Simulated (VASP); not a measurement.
# PtSe2 (P-3m1) in VASP: single point with LDA

Aim: the single point of PtSe2 with LDA.

Everything below comes from runs of VASP 6.6.1. Logs are shortened: lines on timing, memory, paths and dates and some standing lists are left out, and cuts for length are marked.

## (1) The cell of the first run

It takes space group P-3m1 (No. 164, trigonal). The conventional cell has a = 3.724 Å, b = 3.724 Å, c = 5.062 Å, α = 90.00°, β = 90.00°, γ = 120.00°. Pt (site symmetry -3m) has 6 Se at 2.49 Å within 3.3 Å. Se (site symmetry 3m) has 3 Pt at 2.49 Å and 6 Se at 3.32 Å within 3.4 Å.

## (2) Single point, LDA, collinear spin

The input, INCAR:

```
  ALGO = Normal
  EDIFF = 1E-6
  ENCUT = 500
  GGA = CA
  GGA_COMPAT = False
  ISIF = 2
  ISMEAR = 0
  ISPIN = 2
  LASPH = True
  LCHARG = False
  LMAXMIX = 4
  LORBIT = 11
  LREAL = False
  LWAVE = False
  MAGMOM = 1 0 0
  NBANDS = 22
  NELM = 200
  PREC = Accurate
  SIGMA = 0.1
```

The input, KPOINTS:

```
k-points
0
Gamma
  6 6 4
```

The input, POSCAR:

```
PtSe2
1.0
    3.7240006046      0.0000000000      0.0000000000
   -1.8620003023      3.2250791273      0.0000000000
    0.0000000000      0.0000000000      5.0620000000
Pt Se
1 2
Direct
    0.0000000000      0.0000000000      0.0000000000
    0.3333333333      0.6666666667      0.2500000000
    0.6666666667      0.3333333333      0.7500000000
```

Potentials or basis: VASP PAW LDA potentials, release 64 (Pt, Se).

The run is started by

```
$ cat potpaw_LDA.64/Pt/POTCAR potpaw_LDA.64/Se/POTCAR > POTCAR
$ mpirun -np 1 vasp_std > vasp.out
```

OUTCAR:

```text
EDIFF = 1E-6
   ENCUT = 500
   GGA = CA
   ISIF = 2
   ISMEAR = 0
   ISPIN = 2
   LASPH = True
   LORBIT = 11
   LREAL = False
   NELM = 200
   PREC = Accurate

 ion  position               nearest neighbor table
   1  0.000  0.000  0.000-   2 2.49   3 2.49   3 2.49   2 2.49   3 2.49   2 2.49
   2  0.333  0.667  0.250-   1 2.49   1 2.49   1 2.49
   3  0.667  0.333  0.750-   1 2.49   1 2.49   1 2.49

  LATTYP: Found a hexagonal cell.
 ALAT       =     3.7240006046
 C/A-ratio  =     1.3592908642

  Lattice vectors:

 A1 = (   3.7240006046,   0.0000000000,   0.0000000000)
 A2 = (  -1.8620003023,   3.2250791273,   0.0000000000)
 A3 = (   0.0000000000,   0.0000000000,   5.0620000000)

Analysis of symmetry for initial positions (statically):
=====================================================================
 Subroutine PRICEL returns:
 Original cell was already a primitive cell.

 Routine SETGRP: Setting up the symmetry group for a
 hexagonal supercell.

 Subroutine GETGRP returns: Found 12 space group operations
 (whereof 12 operations were pure point group operations)
 out of a pool of 24 trial point group operations.

The static configuration has the point symmetry D_3d.

Analysis of symmetry for dynamics (positions and initial velocities):
=====================================================================
 Subroutine PRICEL returns:
 Original cell was already a primitive cell.

 Routine SETGRP: Setting up the symmetry group for a
 hexagonal supercell.

 Subroutine GETGRP returns: Found 12 space group operations
 (whereof 12 operations were pure point group operations)
 out of a pool of 24 trial point group operations.

The dynamic configuration has the point symmetry D_3d.

Analysis of structural, dynamic, and magnetic symmetry:
=====================================================================
 Subroutine PRICEL returns:
 Original cell was already a primitive cell.

 Routine SETGRP: Setting up the symmetry group for a
 hexagonal supercell.

 Subroutine GETGRP returns: Found 12 space group operations
 (whereof 12 operations were pure point group operations)
 out of a pool of 24 trial point group operations.

The overall configuration has the point symmetry D_3d.

 Subroutine INISYM returns: Found 12 space group operations
 (whereof 12 operations are pure point group operations),
 and found     1 'primitive' translations

----------------------------------------------------------------------------------------

                                     Primitive cell

  volume of cell :      60.7956

  direct lattice vectors                    reciprocal lattice vectors
     3.724000605  0.000000000  0.000000000     0.268528420  0.155034956  0.000000000
    -1.862000302  3.225079127  0.000000000     0.000000000  0.310069912  0.000000000
     0.000000000  0.000000000  5.062000000     0.000000000  0.000000000  0.197550375

  length of vectors
     3.724000605  3.724000605  5.062000000     0.310069912  0.310069912  0.197550375

  position of ions in fractional coordinates (direct lattice)
     0.000000000  0.000000000  0.000000000
     0.333333333  0.666666667  0.250000000
     0.666666667  0.333333333  0.750000000

  ion indices of the primitive-cell ions
   primitive index   ion index
                 1           1
                 2           2
                 3           3

----------------------------------------------------------------------------------------

 KPOINTS: k-points

Automatic generation of k-mesh.
 Grid dimensions read from file:
 generate k-points for:    6    6    4

 Generating k-lattice:

  Cartesian coordinates                     Fractional coordinates (reciprocal lattice)
     0.044754737  0.025839159  0.000000000     0.166666667  0.000000000  0.000000000
     0.000000000  0.051678319  0.000000000     0.000000000  0.166666667  0.000000000
     0.000000000  0.000000000  0.049387594     0.000000000  0.000000000  0.250000000

  Length of vectors
     0.051678319  0.051678319  0.049387594

  Shift w.r.t. Gamma in fractional coordinates (k-lattice)
     0.000000000  0.000000000  0.000000000

 Subroutine IBZKPT returns following result:
 ===========================================

 Found     24 irreducible k-points:

 Following reciprocal coordinates:
            Coordinates               Weight
  0.000000  0.000000  0.000000      1.000000
  0.166667  0.000000  0.000000      6.000000
  0.333333  0.000000  0.000000      6.000000
  0.500000  0.000000  0.000000      3.000000
  0.166667  0.166667  0.000000      6.000000
  0.333333  0.166667  0.000000     12.000000
[... 16 lines left out ...]
  0.333333  0.166667  0.500000     12.000000
  0.333333  0.333333  0.500000      2.000000
   k-points           NKPTS =     24   k-points in BZ     NKDIM =     24   number of bands    NBANDS=     22
   number of dos      NEDOS =    301   number of ions     NIONS =      3
   total plane-waves  NPLWV =  31360
   dimension x,y,z NGX =    28 NGY =   28 NGZ =   40
   dimension x,y,z NGXF=    56 NGYF=   56 NGZF=   80
   ions per type =               1   2
   NGX,Y,Z   is equivalent  to a cutoff of  12.50, 12.50, 13.14 a.u.
   NGXF,Y,Z  is equivalent  to a cutoff of  25.00, 25.00, 26.27 a.u.
 SYSTEM =  unknown system
   PREC   = accura    normal or accurate (medium, high low for compatibility)
   ISTART =      0    job   : 0-new  1-cont  2-samecut
   ICHARG =      2    charge: 1-file 2-atom 10-const
   ISPIN  =      2    spin polarized calculation?
   LNONCOLLINEAR =      F non collinear calculations
   LSORBIT =      F    spin-orbit coupling
   LASPH  =      T    aspherical Exc in radial PAW
   ENCUT  =  500.0 eV  36.75 Ry    6.06 a.u.   6.79  6.79  9.23*2*pi/ulx,y,z
   NELM   =    200;   NELMIN=  2; NELMDL= -5     # of ELM steps
   EDIFF  = 0.1E-05   stopping-criterion for ELM
   LREAL  =      F    real-space projection
   EDIFFG = 0.1E-04   stopping-criterion for IOM
   NSW    =      0    number of steps for IOM
   IBRION =     -1    ionic relax: 0-MD 1-quasi-New 2-CG
   NFREE  =      0    steps in history (QN), initial steepest desc. (CG)
   ISIF   =      2    stress and relaxation
   ISYM   =      2    0-nonsym 1-usesym 2-fastsym
   POTIM  = 0.5000    time-step for ionic-motion
   TEBEG  =    0.0;   TEEND  =   0.0 temperature during run
   PSTRESS=    0.0 pullay stress
   NELECT =      22.0000    total number of electrons
   NUPDOWN=      -1.0000    fix difference up-down
   EMIN   =  10.00;   EMAX   =-10.00  energy-range for DOS
   EFERMI =   0.00;   METHOD = LEGACY
   ISMEAR =     0;   SIGMA  =   0.10  broadening in eV -4-tet -1-fermi 0-gaus
   EFERMI_NEDOS =   21; number of points for ismear=-14 and -15
   IALGO  =     38    algorithm
   IMIX   =      4    mixing-type and parameters
     AMIX     =   0.40;   BMIX     =  1.00
     AMIX_MAG =   1.60;   BMIX_MAG =  1.00
  volume/ion in A,a.u.               =      20.27       136.76
  Fermi-wavevector in a.u.,A,eV,Ry     =   1.166608  2.204570 18.517180  1.360974
  Thomas-Fermi vector in A             =   2.303119
   LORBIT       =     11    0 simple, 1 ext, 2 COOP (PROOUT), +10 PAW based schemes
   GGA     = CA    functional components
   LHFCALC =     F    Hartree Fock is set to
   AEXX    =    0.0000 exact exchange contribution
   IVDW    =     0    specifies the selected vdW correction
   LEPSILON=     F    determine dielectric tensor
   LRPA    =     F    only Hartree local field effects (RPA)
 spin polarized calculation
 Gauss-broadening in eV      SIGMA  =   0.10
  energy-cutoff  :      500.00
  volume of cell :       60.80
 maximum number of plane-waves:      1554
 NGX is ok and might be reduce to    28

 number of electron      21.9999998 magnetization       0.0023781

 number of electron      21.9999998 magnetization      -0.0000103

 Free energy of the ion-electron system (eV)
  ---------------------------------------------------
  ext. energy  EPLUGINS =         0.00000000
  ---------------------------------------------------
  free energy    TOTEN  =       -17.06144442 eV

  energy without entropy =      -17.05532290  energy(sigma->0) =      -17.05838366

 E-fermi :   6.4871     XC(G=0): -10.8999

 val. band max:        6.4811112593   @ k =   0.3333   0.3333   0.0000
 cond. band min:       6.4930841432   @ k =   0.0000   0.1667   0.2500
 fundamental gap:      0.0119728840
 Fermi energy:         6.4871390160

 spin component 1

 k-point     1 :       0.0000    0.0000    0.0000
  band No.  band energies     occupation
      1      -9.2177      1.00000
      2      -6.3945      1.00000
      3      -0.6997      1.00000
      4       0.0039      1.00000
      5       0.0039      1.00000
      6       2.4952      1.00000
[... 14 lines left out ...]
     21      18.8185      0.00000
     22      18.8186      0.00000

 k-point     2 :       0.1667    0.0000    0.0000
  band No.  band energies     occupation
      1      -8.9116      1.00000
      2      -6.5290      1.00000
      3      -0.3412      1.00000
      4       0.1945      1.00000
      5       0.2301      1.00000
      6       1.9896      1.00000
[... 14 lines left out ...]
     21      18.8343      0.00000
     22      19.4725      0.00000

 k-point     3 :       0.3333    0.0000    0.0000
  band No.  band energies     occupation
      1      -8.1326      1.00000
      2      -6.8456      1.00000
      3      -0.0616      1.00000
      4       0.5527      1.00000
      5       0.7409      1.00000
      6       1.1546      1.00000
[... 14 lines left out ...]
     21      18.9779      0.00000
     22      20.3121      0.00000
[... 476 lines left out ...]
 k-point    23 :       0.3333    0.1667    0.5000
  band No.  band energies     occupation
      1      -7.3962      1.00000
      2      -7.1776      1.00000
      3      -0.6958      1.00000
      4       0.0612      1.00000
      5       0.9053      1.00000
      6       1.7471      1.00000
[... 14 lines left out ...]
     21      17.9601      0.00000
     22      20.8671      0.00000

 k-point    24 :       0.3333    0.3333    0.5000
  band No.  band energies     occupation
      1      -7.1755      1.00000
      2      -7.1755      1.00000
      3       0.0132      1.00000
      4       0.0132      1.00000
      5       0.1841      1.00000
      6       1.9713      1.00000
[... 14 lines left out ...]
     21      17.9147      0.00000
     22      19.3682      0.00000
 Fermi energy:         6.4871390160

 spin component 2

 k-point     1 :       0.0000    0.0000    0.0000
  band No.  band energies     occupation
      1      -9.2177      1.00000
      2      -6.3945      1.00000
      3      -0.6997      1.00000
      4       0.0039      1.00000
      5       0.0039      1.00000
      6       2.4953      1.00000
[... 14 lines left out ...]
     21      18.8185      0.00000
     22      18.8201      0.00000

 k-point     2 :       0.1667    0.0000    0.0000
  band No.  band energies     occupation
      1      -8.9116      1.00000
      2      -6.5290      1.00000
      3      -0.3412      1.00000
      4       0.1945      1.00000
      5       0.2301      1.00000
      6       1.9896      1.00000
[... 14 lines left out ...]
     21      18.8343      0.00000
     22      19.4725      0.00000

 k-point     3 :       0.3333    0.0000    0.0000
  band No.  band energies     occupation
      1      -8.1327      1.00000
      2      -6.8456      1.00000
      3      -0.0615      1.00000
      4       0.5527      1.00000
      5       0.7409      1.00000
      6       1.1547      1.00000
[... 14 lines left out ...]
     21      18.9779      0.00000
     22      20.3121      0.00000
[... 476 lines left out ...]
 k-point    23 :       0.3333    0.1667    0.5000
  band No.  band energies     occupation
      1      -7.3962      1.00000
      2      -7.1776      1.00000
      3      -0.6957      1.00000
      4       0.0613      1.00000
      5       0.9053      1.00000
      6       1.7471      1.00000
[... 14 lines left out ...]
     21      17.9601      0.00000
     22      20.8671      0.00000

 k-point    24 :       0.3333    0.3333    0.5000
  band No.  band energies     occupation
      1      -7.1756      1.00000
      2      -7.1756      1.00000
      3       0.0132      1.00000
      4       0.0132      1.00000
      5       0.1841      1.00000
      6       1.9713      1.00000
[... 14 lines left out ...]
     21      17.9147      0.00000
     22      19.3683      0.00000

------------------------ aborting loop because EDIFF is reached ----------------------------------------

  FORCE on cell =-STRESS in cart. coord.  units (eV):
  Direction    XX          YY          ZZ          XY          YZ          ZX
  --------------------------------------------------------------------------------------
  -------------------------------------------------------------------------------------
  Total        0.1304563      0.1304563     -0.3426198      0.0000000     -0.0000000      0.0000000
  in kB        3.4379798      3.4379798     -9.0292312      0.0000000     -0.0000000      0.0000000
  external PRESSURE =      -0.7177572 kB  Pullay stress =       0.0000000 kB

 VOLUME and BASIS-vectors are now :
 -----------------------------------------------------------------------------
  energy-cutoff  :      500.00
  volume of cell :       60.80
      direct lattice vectors                 reciprocal lattice vectors
     3.724000605  0.000000000  0.000000000     0.268528420  0.155034956  0.000000000
    -1.862000302  3.225079127  0.000000000     0.000000000  0.310069912  0.000000000
     0.000000000  0.000000000  5.062000000     0.000000000  0.000000000  0.197550375

 POSITION                                       TOTAL-FORCE (eV/Angst)
 -----------------------------------------------------------------------------------
      0.00000      0.00000      0.00000         0.000000      0.000000      0.000000
     -0.00000      2.15005      1.26550         0.000000     -0.000000      0.242484
      1.86200      1.07503      3.79650        -0.000000      0.000000     -0.242484
 -----------------------------------------------------------------------------------
    total drift:                               -0.000000     -0.000000     -0.000000

  FREE ENERGIE OF THE ION-ELECTRON SYSTEM (eV)
  ---------------------------------------------------
  free  energy   TOTEN  =       -17.0614444195 eV

  energy  without entropy=      -17.0553229006  energy(sigma->0) =      -17.05838366

 total charge

# of ion       s       p       d       tot
------------------------------------------
    1        0.691   0.718   8.058   9.467
    2        1.489   2.235   0.070   3.794
    3        1.489   2.235   0.070   3.794
--------------------------------------------------
tot          3.670   5.187   8.199  17.055

 magnetization (x)

# of ion       s       p       d       tot
------------------------------------------
    1        0.000   0.000   0.000   0.000
    2       -0.000  -0.000   0.000  -0.000
    3       -0.000  -0.000   0.000  -0.000
--------------------------------------------------
tot          0.000  -0.000   0.000   0.000
```

Wall time 48 s (1 thread of Intel Xeon 8481C, shared host); peak memory 0.19 GiB.

What came out:

* Free energy: -17.0614 eV
* Pressure: -0.1 GPa
* Largest force: 0.242 eV/Å
* Band gap on the k mesh: zero (filled and empty bands overlap)
* Net moment: 0.00 μB per cell
* Valence electrons inside the program's atomic spheres: Pt 9.47; Se 3.79

Forces in eV/Å, atoms in the order of the input:
```
Pt   0.000  0.000  0.000
Se   0.000  0.000  0.242
Se   0.000  0.000 -0.242
```

Stress tensor (GPa, compression positive):
```
 0.34  0.00  0.00
 0.00  0.34  0.00
 0.00  0.00 -0.90
```

Levels at points of the mesh, in eV from the Fermi level:
Spin up:
```
           k point  band 8  band 9  band 10  band 11  band 12  band 13  band 14  band 15
(0.00, 0.00, 0.00)   -2.54   -1.04    -1.04     0.42     1.47     1.47     3.53     4.07
(0.50, 0.00, 0.00)   -3.52   -3.47    -3.40    -2.96     0.65     2.37     4.76     5.76
(0.00, 0.00, 0.50)   -2.98   -1.68    -1.47    -1.47     2.32     2.32     4.75     6.25
(0.50, 0.00, 0.50)   -3.49   -3.19    -2.82    -1.35     1.00     1.50     4.54     4.66
```
Spin down:
| k point | band 8 | band 9 | band 10 | band 11 | band 12 | band 13 | band 14 | band 15 |
| --- | --- | --- | --- | --- | --- | --- | --- | --- |
| (0.00, 0.00, 0.00) | -2.54 | -1.04 | -1.04 | 0.42 | 1.47 | 1.47 | 3.53 | 4.07 |
| (0.50, 0.00, 0.00) | -3.52 | -3.47 | -3.40 | -2.96 | 0.65 | 2.37 | 4.76 | 5.76 |
| (0.00, 0.00, 0.50) | -2.98 | -1.68 | -1.47 | -1.47 | 2.32 | 2.32 | 4.75 | 6.25 |
| (0.50, 0.00, 0.50) | -3.49 | -3.19 | -2.82 | -1.35 | 1.00 | 1.50 | 4.54 | 4.66 |

Caveat: spin-orbit coupling is left out, which moves the levels of the heavy elements.
